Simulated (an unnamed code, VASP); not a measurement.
**SiO2: VASP beside the unnamed code**

```
CELL_PARAMETERS angstrom
0.00000 4.69873 7.34186
2.34720 0.00000 7.34186
2.34720 4.66608 -0.05101
ATOMIC_POSITIONS crystal
Si 0.56207 0.56339 0.93665
Si 0.31178 0.31467 0.68930
Si 0.68793 0.68661 0.31335
Si 0.93822 0.93533 0.56070
O 0.62500 0.12500 0.62500
O 0.62500 0.62500 0.12500
O 0.62500 0.62500 0.62500
O 0.12500 0.62500 0.62500
O 0.18724 0.81152 0.18380
O 0.81538 0.18501 0.81335
O 0.43462 0.06499 0.43665
O 0.06276 0.43848 0.06620
```

Change from the starting cell: shear of c along a, cell held, atoms relaxed: -1.5 %.

Alike in both runs: functional LDA; k mesh 6 × 6 × 6; occupations gaussian, width 0.02 eV; no spin polarisation.

The unnamed code relaxed the structure, and its values are those at the end. VASP's run is a single point on that final structure, the one shown.

|  | VASP | unnamed code |
| --- | --- | --- |
| version | VASP 6.6.1 | unnamed code |
| potentials or method | VASP PAW LDA potentials, release 64 (Si, O), cutoff 520 eV | scalar-relativistic, plane waves, PAW |
| valence electrons in the cell | 64 | 64 |

```csv
,VASP,unnamed code,unnamed code less VASP
gap on the k mesh at the Fermi level (eV),5.59,5.59,-0.001
least direct gap on the mesh (eV),5.59,5.59,-0.001
pressure (GPa),0.5,-0.1,-0.60
rms of the force components (eV/Å),0.017,0.004,-0.0128
```

LDA's correlation is that of Perdew and Zunger in VASP and of Perdew and Wang (1992) in the unnamed code. The unnamed code's warnings: stress scf threshold loose.

Time and hardware:

- unnamed code: 51 s of wall time on 2 threads of a virtual AMD Turin (Zen 5), started by `dft run input.yaml --threads 2 --pin off --max-ram 5120MiB --backend cpu --events-out ev --progress --plain --runs-dir out`.

Each time is that of a single run on a host shared with other jobs, which can slow it. The unnamed code's time covers its whole relaxation, of 4 steps. The unnamed code was a development build.
